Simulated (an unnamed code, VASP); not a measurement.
# Ag: VASP beside the unnamed code

```xyz
4
Lattice="2.8279 0.0000 0.0000 -1.4139 2.4490 0.0000 0.0000 0.0000 9.1980" Properties=species:S:1:pos:R:3 pbc="T T T"
Ag    0.0000    1.6327    2.2995
Ag    1.4139    0.8163    6.8985
Ag    0.0000    0.0000    0.0000
Ag    0.0000    0.0000    4.5990
```

Change from the starting cell: strain -0.015 along x and y, -0.015 along z, atoms carried along.

Alike in both runs: task single point; functional PBEsol; k mesh 18 × 18 × 6; occupations gaussian, width 0.15 eV; no spin polarisation.

|  | VASP | unnamed code |
| --- | --- | --- |
| version | VASP 6.6.1 | unnamed code |
| potentials or method | VASP PAW PBE potentials, release 64 (Ag) | scalar-relativistic, plane waves, PAW |
| plane-wave cutoff (eV) | 520 | 420 |
| valence electrons in the cell | 44 | 76 |

The unnamed code gave:

```
gap on the k mesh at the Fermi level (eV)                     : none
pressure (GPa)                                                : 6.2
traceless stress, the component that is largest in VASP (GPa) : 0.43
```

What did VASP give for the same quantities?

gap on the k mesh at the Fermi level (eV): none; pressure (GPa): 5.8; traceless stress, the component that is largest in VASP (GPa): 0.42.

VASP's potentials were made for PBE, not for PBEsol. A gap of «none» marks a metal or a gap that the smearing closes. The functional is the same, so the differences come from potentials, cutoffs and numerics. VASP's potentials hold 44 valence electrons a cell and the unnamed code's 76, so a difference there can come from the potentials and not from the codes.

How long it took:

|  | VASP | unnamed code |
| --- | --- | --- |
| wall time | not given | 4.1 s |
| run on | 1 core | 2 threads |
| processor | Intel Xeon 6975P-C (Granite Rapids) | Intel Xeon 6975P-C (Granite Rapids) |
| launch command | `mpirun -np 1 vasp_std > vasp.out` | `dft run input.yaml --threads 2 --pin off --max-ram 5120MiB --backend cpu --events-out ev --progress --plain --runs-dir out` |

Each time is that of a single run on a shared host, so it is rough. A run may also have computed things that aren't shown. The unnamed code was a development build. These times show the scale of the cost.
